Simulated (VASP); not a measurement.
**SiC: single point with HSE06**

The system is SiC.

```
CELL_PARAMETERS angstrom
-0.05099 2.19240 2.19240
2.19240 -0.05099 2.19240
2.19240 2.19240 -0.05099
ATOMIC_POSITIONS crystal
Si 0.99914 0.99914 0.99914
C 0.25086 0.25086 0.25086
```

This cell differs from its parent crystal: epitaxial 111 strain +3.0%.

| Item | Value |
| --- | --- |
| Program | VASP 6.6.1 |
| Task | single point |
| Functional | HSE06 |
| Potentials or basis | VASP PAW PBE potentials, release 64 (Si, C) |
| Cutoff | 520 eV |
| k mesh | 8 × 8 × 8 |
| Occupations | gaussian, width 0.01 eV |
| Spin | no spin polarisation |
| Dipole correction | no |
| Grid for exact exchange (PRECFOCK) | Normal |
| Further INCAR settings | ALGO = Normal; EDIFF = 1e-06; NBANDS = 11 |
| Share of exact exchange | 0.25 |
| Screening parameter | 0.2079 1/Å |

- Pressure: -12.4 GPa
- Largest force: 0.014 eV/Å
- Band gap on the k mesh: 2.06 eV (least direct gap 5.42 eV)

Forces in eV/Å, atoms in the order of the input:
```
Si  -0.008 -0.008 -0.008
C    0.008  0.008  0.008
```

Stress tensor (GPa, compression positive):
```
-12.37   5.41   5.41
  5.41 -12.37   5.41
  5.41   5.41 -12.37
```

Levels at points of the mesh, in eV from the valence-band top:
```
           k point  band 2  band 3  band 4  band 5  band 6  band 7
(0.00, 0.00, 0.00)   -0.25   -0.25    0.00    6.50    7.78    7.78
(0.50, 0.00, 0.00)   -9.25   -1.28   -1.19    6.10    7.98    8.39
(0.50, 0.50, 0.00)   -8.54   -3.75   -3.35    2.06    5.03   14.91
(0.50, 0.50, 0.50)   -9.13   -1.52   -1.52    5.45    7.77    7.77
```

It took 65 min on 1 thread of Oxide Virtual Turin-like Processor, on a shared host, peak memory 0.23 GiB.

Caveat: the cell differs from its parent crystal (epitaxial 111 strain +3.0%); the cell stands under tension; the PAW data sets were made with another functional, which shifts forces and pressure a little. A k mesh can miss the band edges.
